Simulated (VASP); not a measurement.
WBrCl3O: single point with PBE+D3(BJ)

Crystal: WBrCl3O.

```
CELL_PARAMETERS angstrom
3.90643 -0.00173 0.01265
1.94032 6.07990 -0.12819
1.96981 -0.06729 6.19108
ATOMIC_POSITIONS crystal
W 0.01111 0.99765 0.99619
Br 0.80226 0.20282 0.34245
Cl 0.02963 0.32097 0.78172
Cl 0.16876 0.67480 0.13930
Cl 0.35949 0.80455 0.63505
O 0.56239 0.99802 0.99613
```

This cell differs from its parent crystal: all Cl atoms moved -0.225 Å, as atom 3 along Cartesian [0 0 1].

* Program: VASP 6.6.1
* Task: single point
* Functional: PBE
* Dispersion: D3(BJ)
* Potentials or basis: VASP PAW PBE potentials, release 64 (W_sv, Br, Cl, O)
* Cutoff: 520 eV
* k mesh: 8 × 6 × 6
* Occupations: gaussian, width 0.05 eV
* Spin: no spin polarisation

- Pressure: -1.7 GPa
- Largest force: 2.495 eV/Å
- Band gap on the k mesh: 1.40 eV (least direct gap 1.41 eV)
- Dispersion energy per atom: -0.214 eV

Forces on the atoms (eV/Å):
```
W    0.628  1.365 -1.991
Br  -0.053 -0.162 -0.691
Cl  -0.115 -0.838  1.021
Cl   0.120 -1.101  0.592
Cl  -0.156  0.557  1.248
O   -0.424  0.179 -0.178
```

Stress tensor (GPa, compression positive):
```
 0.43 -0.38  0.41
-0.38 -0.57 -1.66
 0.41 -1.66 -4.94
```

Levels at points of the mesh, in eV from the valence-band top:
```csv
k point,band 22,band 23,band 24,band 25,band 26,band 27
"(0.00, 0.00, 0.00)",-0.29,-0.18,-0.01,1.40,1.76,1.91
"(0.50, 0.00, 0.00)",-0.76,-0.51,-0.12,1.67,3.44,3.48
"(0.00, 0.50, 0.00)",-0.37,-0.27,-0.15,1.52,1.71,2.00
"(0.50, 0.50, 0.00)",-0.71,-0.43,-0.17,1.67,3.45,3.48
"(0.00, 0.00, 0.50)",-0.66,-0.34,-0.04,1.62,1.79,1.96
"(0.50, 0.00, 0.50)",-0.64,-0.38,-0.17,1.62,3.43,3.46
"(0.00, 0.50, 0.50)",-0.65,-0.23,-0.16,1.71,1.86,1.97
"(0.50, 0.50, 0.50)",-0.71,-0.46,-0.13,1.69,3.41,3.47
```

Wall time 14 min on 1 thread of Intel Xeon 8481C, on a shared host, peak memory 0.76 GiB.

Caveat: the cell differs from its parent crystal (all Cl atoms moved -0.225 Å, as atom 3 along Cartesian [0 0 1]); the stress differs along the axes, from -5 to 0 GPa; spin-orbit coupling is left out, which moves the levels of the heavy elements; forces of over 1 eV/Å act on the atoms, so gaps and moduli don't describe the material at rest. A k mesh can miss the band edges.
